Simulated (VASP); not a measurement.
# AlGa3N4 (I-42m) in VASP: relaxation of cell and atoms with PBE

Aim: the relaxation of cell and atoms of AlGa3N4 with PBE.

Everything below comes from runs of VASP 6.6.1. Logs are shortened: lines on timing, memory, paths and dates and some standing lists are left out, and cuts for length are marked.

**1. The cell of the first run**

It takes space group I-42m (No. 121, tetragonal). The conventional cell has a = 4.185 Å, b = 4.185 Å, c = 8.371 Å, α = 90.00°, β = 90.00°, γ = 90.00°. Within 2.4 Å of Al (site symmetry -42m) lie 4 N at 1.81 Å. N (site symmetry m) has 1 Al at 1.81 Å and 3 Ga at 1.81 Å within 2.4 Å. Within 2.4 Å of Ga (site symmetry -4) lie 4 N at 1.81 Å. Ga (site symmetry -42m) has 4 N at 1.81 Å within 2.4 Å.

**2. Relaxation of cell and atoms, PBE**

INCAR reads:

```
SYSTEM = AlGa3N4
  PREC = Accurate
  ENCUT = 600
  EDIFF = 1E-6
  ISMEAR = -1
  SIGMA = 0.02
  LREAL = .FALSE.
  LASPH = .TRUE.
  NELM = 100
  ALGO = Normal
  ISIF = 3
  LWAVE = .FALSE.
  LCHARG = .FALSE.
  GGA = PE
  IBRION = 2
  NSW = 80
  EDIFFG = -0.005
```

KPOINTS reads:

```
regular mesh
0
G
  8 8 8
  0 0 0
```

POSCAR reads:

```
AlGa3N4
1.0
   -2.0926637857      2.0926637857      4.1853275714
    2.0926637857     -2.0926637857      4.1853275714
    2.0926637857      2.0926637857     -4.1853275714
Al N Ga
1 4 3
Direct
    0.0000000000      0.0000000000      0.0000000000
    0.3750000000      0.3750000000      0.5000000000
    0.1250000000      0.6250000000      0.0000000000
    0.8750000000      0.8750000000      0.5000000000
    0.6250000000      0.1250000000      0.0000000000
    0.7500000000      0.2500000000      0.5000000000
    0.5000000000      0.5000000000      0.0000000000
    0.2500000000      0.7500000000      0.5000000000
```

Potentials or basis: VASP PAW PBE potentials, release 64 (Al, N, Ga_d).

The run is started by

```console
$ cat potpaw_PBE.64/Al/POTCAR potpaw_PBE.64/N/POTCAR potpaw_PBE.64/Ga_d/POTCAR > POTCAR
$ mpirun -np 1 vasp_std > vasp.out
```

OUTCAR:

```text
SYSTEM = AlGa3N4
   PREC = Accurate
   ENCUT = 600
   EDIFF = 1E-6
   ISMEAR = -1
   LREAL = .FALSE.
   LASPH = .TRUE.
   NELM = 100
   ISIF = 3
   GGA = PE
   IBRION = 2
   NSW = 80
   EDIFFG = -0.005

 ion  position               nearest neighbor table
   1  0.000  0.000  0.000-   2 1.81   3 1.81   5 1.81   4 1.81   8 2.96   7 2.96   6 2.96   8 2.96
                             6 2.96   6 2.96   8 2.96   7 2.96   6 2.96   7 2.96   8 2.96   7 2.96
   2  0.375  0.375  0.500-   6 1.81   7 1.81   8 1.81   1 1.81
   3  0.125  0.625  0.000-   1 1.81   7 1.81   8 1.81   6 1.81
   4  0.875  0.875  0.500-   1 1.81   6 1.81   8 1.81   7 1.81
   5  0.625  0.125  0.000-   1 1.81   6 1.81   7 1.81   8 1.81
   6  0.750  0.250  0.500-   2 1.81   3 1.81   4 1.81   5 1.81   1 2.96   1 2.96   1 2.96   1 2.96

   7  0.500  0.500  0.000-   3 1.81   4 1.81   5 1.81   2 1.81   1 2.96   1 2.96   1 2.96   1 2.96

   8  0.250  0.750  0.500-   2 1.81   4 1.81   5 1.81   3 1.81   1 2.96   1 2.96   1 2.96   1 2.96

  LATTYP: Found a body centered tetragonal cell.
 ALAT       =     4.1853275714
 C/A-ratio  =     2.0000000000

  Lattice vectors:

 A1 = (  -2.0926637857,   2.0926637857,   4.1853275714)
 A2 = (   2.0926637857,  -2.0926637857,   4.1853275714)
 A3 = (   2.0926637857,   2.0926637857,  -4.1853275714)

Analysis of symmetry for initial positions (statically):
=====================================================================
 Subroutine PRICEL returns:
 Original cell was already a primitive cell.

 Routine SETGRP: Setting up the symmetry group for a
 body centered tetragonal supercell.

 Subroutine GETGRP returns: Found  8 space group operations
 (whereof  8 operations were pure point group operations)
 out of a pool of 16 trial point group operations.

The static configuration has the point symmetry D_2d.

Analysis of symmetry for dynamics (positions and initial velocities):
=====================================================================
 Subroutine PRICEL returns:
 Original cell was already a primitive cell.

 Routine SETGRP: Setting up the symmetry group for a
 body centered tetragonal supercell.

 Subroutine GETGRP returns: Found  8 space group operations
 (whereof  8 operations were pure point group operations)
 out of a pool of 16 trial point group operations.

The dynamic configuration has the point symmetry D_2d.

 Subroutine INISYM returns: Found  8 space group operations
 (whereof  8 operations are pure point group operations),
 and found     1 'primitive' translations

----------------------------------------------------------------------------------------

                                     Primitive cell

  volume of cell :      73.3142

  direct lattice vectors                    reciprocal lattice vectors
    -2.092663786  2.092663786  4.185327571     0.000000000  0.238929924  0.119464962
     2.092663786 -2.092663786  4.185327571     0.238929924  0.000000000  0.119464962
     2.092663786  2.092663786 -4.185327571     0.238929924  0.238929924  0.000000000

  length of vectors
     5.125958478  5.125958478  5.125958478     0.267131776  0.267131776  0.337897939

  position of ions in fractional coordinates (direct lattice)
     0.000000000  0.000000000  0.000000000
     0.375000000  0.375000000  0.500000000
     0.125000000  0.625000000  0.000000000
     0.875000000  0.875000000  0.500000000
     0.625000000  0.125000000  0.000000000
     0.750000000  0.250000000  0.500000000
     0.500000000  0.500000000  0.000000000
     0.250000000  0.750000000  0.500000000

  ion indices of the primitive-cell ions
   primitive index   ion index
                 1           1
                 2           2
                 3           3
                 4           4
                 5           5
                 6           6
                 7           7
                 8           8

----------------------------------------------------------------------------------------

 KPOINTS: regular mesh

Automatic generation of k-mesh.
 Grid dimensions read from file:
 generate k-points for:    8    8    8

 Generating k-lattice:

  Cartesian coordinates                     Fractional coordinates (reciprocal lattice)
     0.000000000  0.029866241  0.014933120     0.125000000  0.000000000  0.000000000
     0.029866241  0.000000000  0.014933120     0.000000000  0.125000000  0.000000000
     0.029866241  0.029866241  0.000000000     0.000000000  0.000000000  0.125000000

  Length of vectors
     0.033391472  0.033391472  0.042237242

  Shift w.r.t. Gamma in fractional coordinates (k-lattice)
     0.000000000  0.000000000  0.000000000

 Subroutine IBZKPT returns following result:
 ===========================================

 Found     59 irreducible k-points:

 Following reciprocal coordinates:
            Coordinates               Weight
  0.000000  0.000000  0.000000      1.000000
  0.125000  0.000000  0.000000      8.000000
  0.250000  0.000000  0.000000      8.000000
  0.375000  0.000000  0.000000      8.000000
  0.500000  0.000000  0.000000      4.000000
  0.125000  0.125000  0.000000      8.000000
[... 16 lines left out ...]
  0.250000  0.125000  0.125000     16.000000
  0.375000  0.125000  0.125000      8.000000
 [... further k-points ...]
   k-points           NKPTS =     59   k-points in BZ     NKDIM =     59   number of bands    NBANDS=     37
   number of dos      NEDOS =    301   number of ions     NIONS =      8
   total plane-waves  NPLWV =  74088
   dimension x,y,z NGX =    42 NGY =   42 NGZ =   42
   dimension x,y,z NGXF=    84 NGYF=   84 NGZF=   84
   ions per type =               1   4   3
   NGX,Y,Z   is equivalent  to a cutoff of  13.62, 13.62, 13.62 a.u.
   NGXF,Y,Z  is equivalent  to a cutoff of  27.24, 27.24, 27.24 a.u.
 SYSTEM =  AlGa3N4
   PREC   = accura    normal or accurate (medium, high low for compatibility)
   ISTART =      0    job   : 0-new  1-cont  2-samecut
   ICHARG =      2    charge: 1-file 2-atom 10-const
   ISPIN  =      1    spin polarized calculation?
   LNONCOLLINEAR =      F non collinear calculations
   LSORBIT =      F    spin-orbit coupling
   LASPH  =      T    aspherical Exc in radial PAW
   ENCUT  =  600.0 eV  44.10 Ry    6.64 a.u.  10.24 10.24 10.24*2*pi/ulx,y,z
   NELM   =    100;   NELMIN=  2; NELMDL= -5     # of ELM steps
   EDIFF  = 0.1E-05   stopping-criterion for ELM
   LREAL  =      F    real-space projection
   EDIFFG = -.5E-02   stopping-criterion for IOM
   NSW    =     80    number of steps for IOM
   IBRION =      2    ionic relax: 0-MD 1-quasi-New 2-CG
   NFREE  =      1    steps in history (QN), initial steepest desc. (CG)
   ISIF   =      3    stress and relaxation
   ISYM   =      2    0-nonsym 1-usesym 2-fastsym
   POTIM  = 0.5000    time-step for ionic-motion
   TEBEG  =    0.0;   TEEND  =   0.0 temperature during run
   PSTRESS=    0.0 pullay stress
   NELECT =      62.0000    total number of electrons
   NUPDOWN=      -1.0000    fix difference up-down
   EMIN   =  10.00;   EMAX   =-10.00  energy-range for DOS
   EFERMI =   0.00;   METHOD = LEGACY
   ISMEAR =    -1;   SIGMA  =   0.02  broadening in eV -4-tet -1-fermi 0-gaus
   EFERMI_NEDOS =   21; number of points for ismear=-14 and -15
   IALGO  =     38    algorithm
   IMIX   =      4    mixing-type and parameters
     AMIX     =   0.40;   BMIX     =  1.00
     AMIX_MAG =   1.60;   BMIX_MAG =  1.00
  volume/ion in A,a.u.               =       9.16        61.84
  Fermi-wavevector in a.u.,A,eV,Ry     =   1.548137  2.925554 32.609449  2.396727
  Thomas-Fermi vector in A             =   2.653130
   LORBIT       =      0    0 simple, 1 ext, 2 COOP (PROOUT), +10 PAW based schemes
   GGA     = PE    functional components
   LHFCALC =     F    Hartree Fock is set to
   AEXX    =    0.0000 exact exchange contribution
   IVDW    =     0    specifies the selected vdW correction
   LEPSILON=     F    determine dielectric tensor
   LRPA    =     F    only Hartree local field effects (RPA)
 conjugate gradient relaxation of ions
 non-spin polarized calculation
  energy-cutoff  :      600.00
  volume of cell :       73.31
 maximum number of plane-waves:      2465
 NGX is ok and might be reduce to    42
   NGX = 21   NGY = 21   NGZ = 21

--------------------------------------- Ionic step        1  -------------------------------------------

 number of electron      62.0000011 magnetization

 Free energy of the ion-electron system (eV)
  ---------------------------------------------------
  ext. energy  EPLUGINS =         0.00000000
  ---------------------------------------------------
  free energy    TOTEN  =       -48.10462120 eV

  energy without entropy =      -48.10462120  energy(sigma->0) =      -48.10462120

------------------------ aborting loop because EDIFF is reached ----------------------------------------

  FORCE on cell =-STRESS in cart. coord.  units (eV):
  Direction    XX          YY          ZZ          XY          YZ          ZX
  --------------------------------------------------------------------------------------
  -------------------------------------------------------------------------------------
  Total       29.4867640     29.4867640     29.4868794      0.0000000      0.0000000      0.0000000
  in kB      644.3908019    644.3908019    644.3933251      0.0000000      0.0000000      0.0000000
  external PRESSURE =     644.3916429 kB  Pullay stress =       0.0000000 kB
[... 107 lines left out ...]
  FREE ENERGIE OF THE ION-ELECTRON SYSTEM (eV)
  ---------------------------------------------------
  free  energy   TOTEN  =       -51.2813921928 eV

  energy  without entropy=      -51.2813921928  energy(sigma->0) =      -51.28139219

[... ionic steps 4 to 9 ...]

--------------------------------------- Ionic step       10  -------------------------------------------

 number of electron      62.0000013 magnetization

------------------------ aborting loop because EDIFF is reached ----------------------------------------

  FORCE on cell =-STRESS in cart. coord.  units (eV):
  Direction    XX          YY          ZZ          XY          YZ          ZX
  --------------------------------------------------------------------------------------
  -------------------------------------------------------------------------------------
  Total        0.0019118      0.0019118     -0.0093825      0.0000000     -0.0000000      0.0000000
  in kB        0.0333556      0.0333556     -0.1636953      0.0000000     -0.0000000      0.0000000
  external PRESSURE =      -0.0323280 kB  Pullay stress =       0.0000000 kB
[... 69 lines left out ...]
  energy  without entropy=      -51.2895908194  energy(sigma->0) =      -51.28959082

--------------------------------------- Ionic step       12  -------------------------------------------

 number of electron      62.0000013 magnetization

 Free energy of the ion-electron system (eV)
  ---------------------------------------------------
  ext. energy  EPLUGINS =         0.00000000
  ---------------------------------------------------
  free energy    TOTEN  =       -51.28959758 eV

  energy without entropy =      -51.28959758  energy(sigma->0) =      -51.28959758

 E-fermi :   5.5918     XC(G=0): -11.3683

 val. band max:        5.1465465126   @ k =   0.0000   0.0000   0.0000
 cond. band min:       7.2816295147   @ k =   0.0000   0.0000   0.0000
 fundamental gap:      2.1350830021
 Fermi energy:         5.5918434518

 k-point     1 :       0.0000    0.0000    0.0000
  band No.  band energies     occupation
      1     -10.3287      2.00000
      2      -9.1985      2.00000
      3      -9.1985      2.00000
      4      -9.1949      2.00000
      5      -8.0392      2.00000
      6      -8.0392      2.00000
[... 949 lines left out ...]
     36      12.1947      0.00000
     37      12.5825      0.00000

 [... further k-points ...]
[... 5 lines left out ...]
  --------------------------------------------------------------------------------------
  -------------------------------------------------------------------------------------
  Total        0.0064840      0.0064840     -0.0064553      0.0000000      0.0000000      0.0000000
  in kB        0.1131242      0.1131242     -0.1126243      0.0000000      0.0000000      0.0000000
  external PRESSURE =       0.0378747 kB  Pullay stress =       0.0000000 kB
[... 23 lines left out ...]
  FREE ENERGIE OF THE ION-ELECTRON SYSTEM (eV)
  ---------------------------------------------------
  free  energy   TOTEN  =       -51.2895975805 eV

  energy  without entropy=      -51.2895975805  energy(sigma->0) =      -51.28959758

 reached required accuracy - stopping structural energy minimisation
```

Run time: 33 min. Hardware: 1 thread of Intel Xeon Platinum 8175M at 2.50GHz (Skylake/Cascade Lake), shared host; peak memory 0.39 GiB.

What came out:

- Free energy: -51.2896 eV
- Relaxed volume: 11.48 Å³/atom
- Relaxed cell: a = 5.525 Å, b = 5.525 Å, c = 5.525 Å, α = 131.80°, β = 131.80°, γ = 70.55°
- Space group after relaxing (to 0.05 Å): I-42m (No. 121)
- Energy gained by relaxing: 398.1 meV/atom
- Ionic steps: 12
- Pressure after relaxing: 0.0 GPa
- Band gap on the k mesh: 2.14 eV, direct

Forces in eV/Å, atoms in the order of the input:
```
Al   0.000  0.000  0.000
N   -0.001 -0.001  0.000
N    0.001 -0.001  0.000
N    0.001  0.001  0.000
N   -0.001  0.001  0.000
Ga   0.000  0.000  0.000
Ga   0.000  0.000  0.000
Ga   0.000  0.000  0.000
```

The path:
| step | energy change (eV) | largest force (eV/Å) | pressure (GPa) | volume (Å³) |
| --- | --- | --- | --- | --- |
| 1 | 0.0000 | 1.6222 | 64.44 | 73.31 |
| 2 | -0.2013 | 0.3106 | -26.88 | 119.79 |
| 3 | -3.1768 | 0.1109 | -2.07 | 92.90 |
| 4 | -3.1826 | 0.1335 | -0.60 | 92.14 |
| 5 | -3.1828 | 0.1473 | 0.24 | 91.73 |
| 6 | -3.1847 | 0.0273 | 0.41 | 91.64 |
| 7 | -3.1847 | 0.0138 | 0.37 | 91.63 |
| 8 | -3.1849 | 0.0045 | -0.40 | 91.95 |
| 9 | -3.1850 | 0.0085 | 0.00 | 91.83 |
| 10 | -3.1850 | 0.0076 | 0.00 | 91.83 |
| 11 | -3.1850 | 0.0069 | -0.02 | 91.84 |
| 12 | -3.1850 | 0.0020 | 0.00 | 91.83 |

Final structure:
```
Al N Ga
1.0
    -2.25606    2.25606    4.51060
     2.25606   -2.25606    4.51060
     2.25606    2.25606   -4.51060
Al N Ga
1 4 3
Direct
  0.00000 0.00000 0.00000
  0.36536 0.36536 0.48654
  0.12118 0.63464 0.00000
  0.87882 0.87882 0.51346
  0.63464 0.12118 0.00000
  0.75000 0.25000 0.50000
  0.50000 0.50000 0.00000
  0.25000 0.75000 0.50000
```

Levels at points of the mesh, in eV from the valence-band top:
```tsv
k point	band 29	band 30	band 31	band 32	band 33	band 34
(0.00, 0.00, 0.00)	-0.04	0.00	0.00	2.14	3.43	6.19
(0.50, 0.00, 0.00)	-1.81	-0.99	-0.79	5.48	5.48	6.37
(0.50, 0.50, 0.00)	-0.85	-0.69	-0.62	4.76	5.13	6.59
(0.50, 0.50, 0.50)	-1.45	-1.17	-1.17	3.41	3.41	4.71
```

Caveat: the volume moved by over 15 % at a fixed basis, so the end points are rough.
